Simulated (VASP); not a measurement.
Set up this calculation in VASP 6.6.1, as the native input.

| Property | Result |
| --- | --- |
| Task | single point |
| Functional | HSE06 |
| Potentials or basis | VASP PAW PBE potentials, release 64 (Be, Te) |
| Cutoff | 520 eV |
| k mesh | 6 × 6 × 6 |
| Occupations | gaussian, width 0.01 eV |
| Spin | no spin polarisation |
| Dipole correction | no |
| Grid for exact exchange (PRECFOCK) | Normal |
| Further INCAR settings | ALGO = Normal; EDIFF = 1e-07; NBANDS = 11 |
| Share of exact exchange | 0.25 |
| Screening parameter | 0.2079 1/Å |

The system is BeTe.

```
Be Te
1.0
     0.00000    2.80034    2.80034
     2.80034    0.00000    2.80034
     2.80034    2.80034    0.00000
Be Te
1 1
Cartesian
  0.0000 0.0000 0.0000
  1.4002 1.4002 1.4002
```

This cell differs from its parent crystal: strain -1.0%.

One way to write it, as run:

POSCAR

```
BeTe
1.0
    0.0000000000      2.8003373911      2.8003373911
    2.8003373911      0.0000000000      2.8003373911
    2.8003373911      2.8003373911      0.0000000000
Be Te
1 1
Direct
    0.0000000000      0.0000000000      0.0000000000
    0.2500000000      0.2500000000      0.2500000000
```

INCAR.step1

```
  ALGO = Normal
  EDIFF = 1E-5
  ENCUT = 520
  GGA = PE
  ISIF = 2
  ISMEAR = 0
  LASPH = True
  LCHARG = False
  LREAL = False
  LWAVE = True
  NBANDS = 11
  NELM = 80
  PREC = Accurate
  SIGMA = 0.01
```

INCAR.step2

```
  ALGO = Normal
  EDIFF = 1E-7
  ENCUT = 520
  GGA = PE
  HFSCREEN = 0.2079
  ISIF = 2
  ISMEAR = 0
  ISTART = 1
  LASPH = True
  LCHARG = False
  LHFCALC = True
  LREAL = False
  LWAVE = False
  NBANDS = 11
  NELM = 80
  PREC = Accurate
  PRECFOCK = Normal
  SIGMA = 0.01
```

KPOINTS

```
k-points
0
Gamma
  6 6 6
```

Potentials or basis: VASP PAW PBE potentials, release 64 (Be, Te).

Launch:

```bash
$ cat potpaw_PBE.64/Be/POTCAR potpaw_PBE.64/Te/POTCAR > POTCAR
$ cp INCAR.step1 INCAR
$ mpirun -np 1 vasp_std > vasp.out
$ cp INCAR.step2 INCAR
$ mpirun -np 1 vasp_std > vasp.out
```

Results of the run:

```yaml
Pressure: 0.9 GPa
Band_gap_on_the_k_mesh: 2.59 eV (least direct gap 4.46 eV)
```

Caveat: the cell differs from its parent crystal (strain -1.0%); the PAW data sets were made with another functional, which shifts forces and pressure a little; spin-orbit coupling is left out, which moves the levels of the heavy elements.

Wall time 8 min on 1 thread of Intel(R) Xeon(R) 6975P-C (Granite Rapids) (shared host), peak memory 0.29 GiB.
